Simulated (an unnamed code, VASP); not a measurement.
Two plane-wave programs on ZrS

The input POSCAR:

```
ZrS
1.0
    0.0000000000      2.6250000000      2.6250000000
    2.6250000000      0.0000000000      2.6250000000
    2.6250000000      2.6250000000      0.0000000000
Zr S
1 1
Direct
   -0.0714285714      0.0714285714      0.0714285714
    0.5000000000      0.5000000000      0.5000000000
```

The input INCAR.step1:

```
SYSTEM = ZrS
  PREC = Accurate
  ENCUT = 520
  ISMEAR = 0
  SIGMA = 0.15
  LREAL = .False.
  LASPH = .True.
  NELM = 60
  NBANDS = 16
  GGA = PE
  ALGO = Normal
  EDIFF = 1E-4
  LWAVE = .True.
  LCHARG = .False.
```

INCAR.step2

```
SYSTEM = ZrS
  PREC = Accurate
  ENCUT = 520
  EDIFF = 1E-6
  ISMEAR = 0
  SIGMA = 0.15
  LREAL = .False.
  LASPH = .True.
  NELM = 60
  ALGO = Normal
  ISIF = 2
  LWAVE = .False.
  LCHARG = .False.
  METAGGA = R2SCAN
  LMIXTAU = .True.
  NBANDS = 16
  ISTART = 1
```

The input KPOINTS:

```
Automatic mesh
0
Gamma
  16 16 16
  0 0 0
```

Input for the unnamed code:

```yaml
crystal:
  lattice:
    - [0.0, 2.625, 2.625]
    - [2.625, 0.0, 2.625]
    - [2.625, 2.625, 0.0]
  atoms:
    - { symbol: Zr, position: [-0.0714285714, 0.0714285714, 0.0714285714] }
    - { symbol: S, position: [0.5, 0.5, 0.5] }
basis:
  ecutwfc: 500
kpoints:
  mp_grid: { grid: [16, 16, 16] }
hamiltonian:
  xc: r2scan
scf:
  occupations: { method: gaussian, width: 0.15 }
output:
  forces: true
  stress: true
  eigenvalues: true
```

Change from the starting cell: all Zr atoms moved +0.375 Å, as atom 1 along Cartesian [1 0 0].

Alike in both runs: task single point; functional r2SCAN; k mesh 16 × 16 × 16; occupations gaussian, width 0.15 eV; no spin polarisation.

```csv
,VASP,unnamed code
version,VASP 6.6.1,unnamed code
potentials or method,"VASP PAW PBE potentials, release 64 (Zr_sv, S)","scalar-relativistic, plane waves, PAW"
plane-wave cutoff (eV),520,500
valence electrons in the cell,18,18
```

VASP gave:

```
gap on the k mesh at the Fermi level (eV)                     : none
pressure (GPa)                                                : 7.1
traceless stress, the component that is largest in VASP (GPa) : 22.09
rms of the force components (eV/Å)                            : 2.157
```

Problem. What did the unnamed code give for the same quantities?

Solution. gap on the k mesh at the Fermi level (eV): none; pressure (GPa): 7.0; traceless stress, the component that is largest in VASP (GPa): 21.98; rms of the force components (eV/Å): 2.149.

VASP's potentials were made for PBE, not for r2SCAN. Atom by atom the forces differ by 0.008 eV/Å (rms over components). A gap of «none» marks a metal or a gap that the smearing closes. The functional is the same, so the differences come from potentials, cutoffs and numerics.
